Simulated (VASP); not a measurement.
CsYbF3, 5 atoms in the cell. Symmetry: Pm-3m, No. 221, cubic system. Conventional cell: a = 4.509 Å, b = 4.509 Å, c = 4.509 Å, α = 90.00°, β = 90.00°, γ = 90.00°. Within 4.2 Å of Cs (site symmetry m-3m) lie 12 F at 3.19 Å and 8 Yb at 3.90 Å. Within 3.0 Å of Yb (site symmetry m-3m) lie 6 F at 2.25 Å. Within 3.0 Å of F (site symmetry 4/mmm) lie 2 Yb at 2.25 Å. 

```yaml
Program: VASP 6.6.1
Task: single point
Functional: PBEsol
Potentials_or_basis: VASP PAW PBE potentials, release 64 (Cs_sv, Yb, F)
Cutoff: 520 eV
k_mesh: 8 × 8 × 8
Occupations: gaussian, width 0.1 eV
Spin: no spin polarisation
Dipole_correction: no
Further_INCAR_settings: ALGO = Normal; EDIFF = 1e-06; NBANDS = 35
```

Potentials or basis: VASP PAW PBE potentials, release 64 (Cs_sv, Yb, F).

Launch:

```bash
$ cat potpaw_PBE.64/Cs_sv/POTCAR potpaw_PBE.64/Yb/POTCAR potpaw_PBE.64/F/POTCAR > POTCAR
$ mpirun -np 1 vasp_std > vasp.out
```

Hardware: 1 thread of AMD EPYC 9R45 96-Core Processor (Zen 5), on a shared host.

Q: How long does it take, and how much memory?

A: Wall time 3.4 min on 1 thread of AMD EPYC 9R45 96-Core Processor (Zen 5) (shared host), peak memory 0.25 GiB. Counts: scf iterations 39, k points 35.
